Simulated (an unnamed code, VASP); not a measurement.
One calculation of B, two programs

```
B
1.0
     2.44920    1.41404    4.17472
    -2.44920    1.41404    4.17472
     0.00000   -2.82809    4.17472
B
12
Direct
  0.00996 0.65506 0.00996
  0.00996 0.00996 0.65506
  0.65506 0.00996 0.00996
  0.34494 0.99004 0.99004
  0.99004 0.34494 0.99004
  0.99004 0.99004 0.34494
  0.22019 0.63184 0.22019
  0.22019 0.22019 0.63184
  0.63184 0.22019 0.22019
  0.36816 0.77981 0.77981
  0.77981 0.36816 0.77981
  0.77981 0.77981 0.36816
```

Alike in both runs: functional LDA; k mesh 9 × 9 × 9; occupations gaussian, width 0.02 eV; no spin polarisation.

The unnamed code relaxed the structure, and its values are those at the end. VASP's run is a single point on that final structure, the one shown.

|  | VASP | unnamed code |
| --- | --- | --- |
| version | VASP 6.6.1 | unnamed code |
| potentials or method | VASP PAW LDA potentials, release 64 (B), cutoff 520 eV | scalar-relativistic, plane waves, PAW |
| valence electrons in the cell | 36 | 36 |

```csv
,VASP,unnamed code,unnamed code less VASP
gap on the k mesh at the Fermi level (eV),1.57,1.57,+0.002
least direct gap on the mesh (eV),1.90,1.90,+0.002
pressure (GPa),-6.9,-7.2,-0.32
rms of the force components (eV/Å),0.009,0.000,-0.0085
```

LDA's correlation is that of Perdew and Zunger in VASP and of Perdew and Wang (1992) in the unnamed code. The unnamed code's warnings: stress scf threshold loose.

Time and hardware:

|  | unnamed code | VASP |
| --- | --- | --- |
| wall time | 9.7 s | not given |
| run on | 8 threads | 1 core |
| processor | Intel Xeon Platinum 8259CL (Skylake/Cascade Lake) | Intel Xeon 6975P-C |
| launch command | `dft run input.yaml --threads 8 --pin off --max-ram 20480MiB --backend cpu --events-out ev --progress --plain --runs-dir out` | `mpirun -np 1 vasp_std > vasp.out` |

Each run was timed once on a shared host, so it is rough. The unnamed code's time covers its whole relaxation, of 5 steps. The unnamed code was a development build. These times show the scale of the cost.
